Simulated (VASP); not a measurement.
Wanted: the native input for a VASP 6.6.1 run.

| Item | Value |
| --- | --- |
| Task | single point |
| Functional | PBE |
| Potentials or basis | VASP PAW PBE potentials, release 64 (W_sv, Ru_pv) |
| Cutoff | 520 eV |
| k mesh | 12 × 8 × 1 |
| Occupations | methfessel-paxton, width 0.1 eV |
| Spin | no spin polarisation |
| Dipole correction | yes |
| Further INCAR settings | ALGO = Normal; EDIFF = 1e-06; NBANDS = 81 |

The structure of RuW9 (vh.s) lies in POSCAR:

```
RuW9
1.0
    1.8380611613      2.5994110585      0.0000000000
   -3.6761224225      2.5994110577      0.0000000000
    0.0000000000      0.0000000000     21.0045782262
W Ru
9 1
Direct
    0.0000000000      0.0000000000      0.2896454660
    0.5000000000      0.5000000000      0.2902909821
    0.5000000000      1.0000000000      0.3929618607
    1.0000000000      0.5000000000      0.3931586349
    0.0000000000      1.0000000000      0.5005132105
    0.5000000000      0.5000000000      0.5003364543
    0.5000000000      1.0000000000      0.6068127300
    0.0000000000      0.5000000000      0.6091936051
    0.5000000000      0.5000000000      0.7111853317
    0.0000000000      1.0000000000      0.7059161597
```

These files were run (other wordings do the same):

INCAR

```
SYSTEM = RuW9
PREC     = Accurate       ! precision mode
ENCUT    = 520            ! plane-wave cutoff, eV
EDIFF    = 1E-6           ! SCF threshold, eV
ISMEAR   = 1              ! smearing method
SIGMA    = 0.1            ! smearing width, eV
LREAL    = .FALSE.        ! projectors in reciprocal space
LASPH    = .TRUE.         ! aspherical terms in the spheres
NELM     = 100            ! most SCF steps
ALGO     = Normal         ! electronic algorithm
ISIF     = 2              ! what is computed and relaxed
LWAVE    = .FALSE.        ! write WAVECAR
LCHARG   = .TRUE.         ! write CHGCAR
LDIPOL   = .TRUE.       
IDIPOL   = 3            
DIPOL    = 0.5 0.5 0.500
GGA      = PE             ! functional
LELF     = .TRUE.         ! ELF
LVHAR    = .TRUE.       
LVACPOTAV= .TRUE.       
NBANDS   = 81             ! bands
```

KPOINTS

```
regular mesh
0
G
  12 8 1
  0 0 0
```

Potentials or basis: VASP PAW PBE potentials, release 64 (W_sv, Ru_pv).

The run is started by

```console
$ cat potpaw_PBE.64/W_sv/POTCAR potpaw_PBE.64/Ru_pv/POTCAR > POTCAR
$ mpirun -np 1 vasp_std > vasp.out
```

It gave:

* Largest force: 0.041 eV/Å
* Band gap on the k mesh: zero (band 70 reaches 4.84 eV, above the bottom of band 71 at 3.01 eV)

Caveat: spin-orbit coupling is left out, which moves the levels of the heavy elements.

Run time: 17 min on 1 thread of Intel(R) Xeon(R) 6975P-C (Granite Rapids) (shared host), peak memory 0.75 GiB.
